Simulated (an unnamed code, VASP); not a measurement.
TiAl3Ni2: VASP beside the unnamed code

```
Ti Al Ni
1.0
     4.18269    0.00000    0.00000
    -2.09134    3.62231    0.00000
     0.00000    0.00000    5.42998
Ti Al Ni
1 3 2
Direct
  0.00000 0.00000 0.50000
  0.33333 0.66667 0.25370
  0.66667 0.33333 0.74630
  0.00000 0.00000 0.00000
  0.33333 0.66667 0.75328
  0.66667 0.33333 0.24672
```

Alike in both runs: functional PBE; k mesh 12 × 12 × 8; occupations gaussian, width 0.1 eV; no spin polarisation.

The unnamed code relaxed the structure, and its values are those at the end. VASP's run is a single point on that final structure, the one shown.

```csv
,VASP,unnamed code
version,VASP 6.6.1,unnamed code
potentials or method,"VASP PAW PBE potentials, release 64 (Ti_sv, Al, Ni)","scalar-relativistic, plane waves, PAW"
plane-wave cutoff (eV),550,420
valence electrons in the cell,41,57
```

The unnamed code gave:

* gap on the k mesh at the Fermi level (eV): none
* pressure (GPa): 0.0
* rms of the force components (eV/Å): 0.001

**Question.** Which values does VASP return?

**Answer.** gap on the k mesh at the Fermi level (eV): none; pressure (GPa): 0.1; rms of the force components (eV/Å): 0.003.

A gap of «none» marks a metal or a gap that the smearing closes. VASP's potentials hold 41 valence electrons a cell and the unnamed code's 57, so a difference there can come from the potentials and not from the codes.

How long it took:

|  | VASP | unnamed code |
| --- | --- | --- |
| wall time | not given | 24 s |
| run on | 4 cores (one MPI rank each) | 4 threads |
| processor | Intel Xeon Platinum 8488C (Sapphire Rapids) | Arm Neoverse N1 |
| launch command | `mpirun -np 4 vasp_std > vasp.out` | `dft run input.yaml --threads 4 --pin off --max-ram 8192MiB --backend cpu --events-out ev --progress --plain --runs-dir out` |

Each run was timed once on a host shared with other jobs, which can slow it. The unnamed code's time covers its whole relaxation, of 2 steps. The unnamed code was a development build. These times show the scale of the cost.
